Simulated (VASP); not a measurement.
## BaO: single point with LDA

The system is BaO.

```xyz
2
Lattice="0.0000 2.7315 2.7315 2.7315 0.0000 2.7315 2.7315 2.7315 0.0000" Properties=species:S:1:pos:R:3 pbc="T T T"
Ba    0.0000    0.0000    0.0000
O     2.7315    2.7315    2.7315
```

This cell differs from its parent crystal: volume scaled by 0.98.

* Program: VASP 6.6.1
* Task: single point
* Functional: LDA
* Potentials or basis: VASP PAW LDA potentials, release 64 (Ba_sv, O)
* Cutoff: 600 eV
* k mesh: 8 × 8 × 8
* Occupations: fermi-dirac, width 0.02 eV
* Spin: no spin polarisation

```json
{
 "Pressure": "0.7 GPa",
 "Band gap on the k mesh": "1.67 eV, direct"
}
```

Levels at points of the mesh, in eV from the valence-band top:
| k point | band 5 | band 6 | band 7 | band 8 | band 9 | band 10 | band 11 | band 12 |
| --- | --- | --- | --- | --- | --- | --- | --- | --- |
| (0.00, 0.00, 0.00) | -10.20 | -0.48 | -0.48 | -0.48 | 3.49 | 4.56 | 4.56 | 4.56 |
| (0.50, 0.00, 0.00) | -10.33 | -2.26 | -1.72 | -1.72 | 4.85 | 7.24 | 7.24 | 8.17 |
| (0.50, 0.50, 0.00) | -10.88 | -0.23 | -0.23 | 0.00 | 1.67 | 6.10 | 9.10 | 9.40 |

It took 34 s on 1 thread of Intel Xeon 8259CL, on a shared host, peak memory 0.16 GiB.

Caveat: spin-orbit coupling is left out, which moves the levels of the heavy elements. A k mesh can miss the band edges.
